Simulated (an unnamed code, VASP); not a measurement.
# One calculation of B2SbAs, two programs

```
CELL_PARAMETERS angstrom
3.51123 0.00000 0.00000
0.00000 3.51123 0.00000
0.00000 0.00000 4.98338
ATOMIC_POSITIONS crystal
As 0.00000 0.00000 0.00000
B 0.00000 0.50000 0.76989
B 0.50000 0.00000 0.23011
Sb 0.50000 0.50000 0.50000
```

Alike in both runs: task single point; functional r2SCAN; k mesh 6 × 6 × 4; no spin polarisation.

|  | VASP | unnamed code |
| --- | --- | --- |
| version | VASP 6.6.1 | unnamed code |
| potentials or method | VASP PAW PBE potentials, release 64 (As, B, Sb) | plane waves, PAW |
| plane-wave cutoff (eV) | 520 | 500 |
| occupations | gaussian, width 0.01 eV | fixed |
| valence electrons in the cell | 16 | 36 |

VASP gave:

- gap on the k mesh at the Fermi level (eV): 0.95
- pressure (GPa): 4.3
- rms of the force components (eV/Å): 0.051

Q: Which values does the unnamed code return?

A: gap on the k mesh at the Fermi level (eV): 0.94; pressure (GPa): 3.9; rms of the force components (eV/Å): 0.025.

VASP's potentials were made for PBE, not for r2SCAN. VASP's potentials hold 16 valence electrons a cell and the unnamed code's 36, so a difference there can come from the potentials and not from the codes.

Neither program's run includes spin-orbit coupling.

Cost of the runs:

- unnamed code: 5.9 s of wall time on 2 threads of an Arm Neoverse V1, started by `dft run input.yaml --threads 2 --pin off --max-ram 2764MiB --backend cpu --events-out ev --progress --plain --runs-dir out`.

Each run was timed once on a shared host, so it is rough. A time includes anything else that the run computed. The unnamed code was a development build. These times show the scale of the cost.
